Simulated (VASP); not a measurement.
Write the native input for VASP 6.6.1 that does the following.

| Item | Value |
| --- | --- |
| Task | single point |
| Functional | LDA |
| Potentials or basis | VASP PAW LDA potentials, release 64 (Li_sv) |
| Cutoff | 750 eV |
| k mesh | 6 × 6 × 6 |
| Occupations | fermi-dirac, width 0.15 eV |
| Spin | no spin polarisation |
| Dipole correction | no |
| Further INCAR settings | ALGO = Normal; EDIFF = 1e-06; NBANDS = 12 |

The structure of Li lies in POSCAR:

```
Li
1.0
    0.0000000000      3.3435000000      3.3435000000
    3.3435000000      0.0000000000      3.3435000000
    3.3435000000      3.3435000000      0.0000000000
Li
3
Direct
    0.5000000000      0.5000000000      0.5000000000
    0.2500000000      0.2500000000      0.2500000000
    0.7500000000      0.7500000000      0.7500000000
```

This isn't the form of Li at room conditions, which is bcc.

One way to write it, as run:

INCAR

```
SYSTEM = Li
PREC = Accurate ; ENCUT = 750
EDIFF = 1E-6 ; ISMEAR = -1
SIGMA = 0.15 ; LREAL = .False.
LASPH = .True. ; NELM = 120
ALGO = Normal ; ISIF = 2
LWAVE = .False. ; LCHARG = .False.
GGA = CA ; NBANDS = 12
GGA_COMPAT = .False.
```

KPOINTS

```
regular mesh
0
Gamma
  6 6 6
  0 0 0
```

Potentials or basis: VASP PAW LDA potentials, release 64 (Li_sv).

Command:

```bash
$ cat potpaw_LDA.64/Li_sv/POTCAR > POTCAR
$ mpirun -np 1 vasp_std > vasp.out
```

Results of the run:

```
Pressure               : -0.8 GPa
Band gap on the k mesh : zero (an odd number of electrons rules out a gap without spin polarisation)
```

It took 21 s on 1 thread of Intel(R) Xeon(R) Processor (Emerald Rapids) (shared host), peak memory 0.2 GiB.
